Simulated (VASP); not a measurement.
NaTi12 (a cell with a defect): relaxation of the atoms with LDA

The system is NaTi12 (a cell with a defect).

```
CELL_PARAMETERS angstrom
5.90000 0.00000 0.00000
-4.42500 7.66432 0.00000
0.00000 0.00000 4.68460
ATOMIC_POSITIONS crystal
Ti 0.00000 0.00000 0.00000
Ti 0.16667 0.22222 0.50000
Ti 0.00000 0.33333 0.00000
Ti 0.16667 0.55556 0.50000
Ti 0.00000 0.66667 0.00000
Ti 0.16667 0.88889 0.50000
Ti 0.50000 0.00000 0.00000
Ti 0.66667 0.22222 0.50000
Ti 0.50000 0.33333 0.00000
Ti 0.66667 0.55556 0.50000
Ti 0.50000 0.66667 0.00000
Ti 0.66667 0.88889 0.50000
Na 0.34404 0.77852 0.76949
```

| Quantity | Value |
| --- | --- |
| Program | VASP 6.6.1 |
| Task | relaxation of the atoms |
| Functional | LDA |
| Potentials or basis | VASP PAW LDA potentials, release 64 (Ti_sv, Na_pv) |
| Cutoff | 520 eV |
| k mesh | 2 × 2 × 2 |
| Occupations | fermi-dirac, width 0.15 eV |
| Spin | no spin polarisation |
| Dipole correction | no |
| Further INCAR settings | ALGO = Normal; EDIFF = 1e-06; IBRION = 2; EDIFFG = -0.08; NSW = 45 |

* Energy gained by relaxing: 512.8 meV/atom
* Ionic steps: 19
* Pressure after relaxing: 2.0 GPa
* Largest force after relaxing: 0.067 eV/Å
* Band gap on the k mesh: zero (an odd number of electrons rules out a gap without spin polarisation)

Forces in eV/Å, atoms in the order of the input:
```
Ti  -0.043 -0.012  0.021
Ti   0.000 -0.003 -0.026
Ti  -0.005  0.050 -0.044
Ti  -0.043 -0.011 -0.043
Ti  -0.018  0.004 -0.031
Ti   0.009 -0.002 -0.021
Ti   0.036  0.000  0.037
Ti   0.021 -0.033  0.047
Ti  -0.009 -0.012  0.016
Ti   0.037  0.005 -0.018
Ti  -0.005  0.004  0.030
Ti   0.024  0.011  0.027
Na  -0.002 -0.001  0.006
```

Stress tensor (GPa, compression positive):
```
-0.02 -0.46  0.82
-0.46  0.79 -0.70
 0.82 -0.70  5.23
```

Step by step:
```csv
step,energy change (eV),largest force (eV/Å),pressure (GPa)
1,0.0000,6.1732,4.90
2,-4.8344,1.9563,2.05
3,-5.2604,2.6999,4.06
4,-5.3664,2.2206,3.17
5,-5.8622,1.2014,2.74
6,-6.0340,1.0536,2.74
7,-6.3116,0.6904,2.48
8,-6.4464,0.6690,2.35
9,-6.5611,0.2937,2.25
10,-6.5647,0.3033,2.25
11,-6.6011,0.2535,2.19
12,-6.6172,0.2651,2.16
13,-6.6419,0.1540,2.08
14,-6.6437,0.1545,2.06
15,-6.6516,0.1197,2.06
16,-6.6523,0.1293,2.06
17,-6.6588,0.0897,2.04
18,-6.6631,0.0990,2.00
19,-6.6670,0.0670,2.00
```

Final structure:
```yaml
crystal:
  lattice:
    - [5.90000, 0.00000, 0.00000]
    - [-4.42500, 7.66432, 0.00000]
    - [0.00000, 0.00000, 4.68460]
  atoms:
    - { symbol: Ti, position: [0.01131, 0.99843, 0.91323] }
    - { symbol: Ti, position: [0.14982, 0.21788, 0.44017] }
    - { symbol: Ti, position: [0.02688, 0.33609, 0.94890] }
    - { symbol: Ti, position: [0.11790, 0.50286, 0.44685] }
    - { symbol: Ti, position: [0.94649, 0.63787, 0.08746] }
    - { symbol: Ti, position: [0.14816, 0.91463, 0.41426] }
    - { symbol: Ti, position: [0.55209, 0.05328, 0.05690] }
    - { symbol: Ti, position: [0.64118, 0.21970, 0.55470] }
    - { symbol: Ti, position: [0.51769, 0.33758, 0.06386] }
    - { symbol: Ti, position: [0.65723, 0.55736, 0.58921] }
    - { symbol: Ti, position: [0.52047, 0.64130, 0.08673] }
    - { symbol: Ti, position: [0.72121, 0.91647, 0.41564] }
    - { symbol: Na, position: [0.33361, 0.77841, 0.75158] }
```

Levels at points of the mesh, in eV from the Fermi level:
| k point | band 71 | band 72 | band 73 | band 74 | band 75 | band 76 | band 77 | band 78 | band 79 | band 80 |
| --- | --- | --- | --- | --- | --- | --- | --- | --- | --- | --- |
| (0.00, 0.00, 0.00) | -0.56 | -0.55 | -0.09 | -0.08 | -0.02 | 0.06 | 0.29 | 0.46 | 0.52 | 0.70 |
| (0.50, 0.00, 0.00) | -0.62 | -0.55 | -0.42 | -0.33 | -0.26 | 0.06 | 0.16 | 0.18 | 0.33 | 0.71 |
| (0.00, 0.50, 0.00) | -0.60 | -0.43 | -0.36 | -0.13 | -0.09 | 0.02 | 0.30 | 0.38 | 0.51 | 0.67 |
| (0.50, 0.50, 0.00) | -0.61 | -0.58 | -0.50 | -0.43 | -0.36 | -0.09 | -0.03 | 0.20 | 0.24 | 0.60 |
| (0.00, 0.00, 0.50) | -0.46 | -0.39 | -0.37 | -0.25 | 0.06 | 0.09 | 0.10 | 0.34 | 0.52 | 0.63 |
| (0.50, 0.00, 0.50) | -0.60 | -0.52 | -0.43 | -0.29 | -0.12 | 0.03 | 0.09 | 0.18 | 0.23 | 0.34 |
| (0.00, 0.50, 0.50) | -0.52 | -0.35 | -0.33 | -0.21 | -0.11 | 0.12 | 0.12 | 0.23 | 0.44 | 0.67 |
| (0.50, 0.50, 0.50) | -0.56 | -0.51 | -0.41 | -0.39 | -0.24 | -0.10 | -0.01 | 0.02 | 0.03 | 0.30 |

It took 29 min on 2 MPI ranks on Intel(R) Xeon(R) Platinum 8259CL CPU @ 2.50GHz (Skylake/Cascade Lake), on a shared host, peak memory 0.33 GiB a rank.

Caveat: the k points lie up to 0.67 Å⁻¹ apart, too coarse for converged energies and pressures of a metal; the relaxation stopped at a loose force limit of 0.08 eV/Å, so its end isn't a converged minimum.
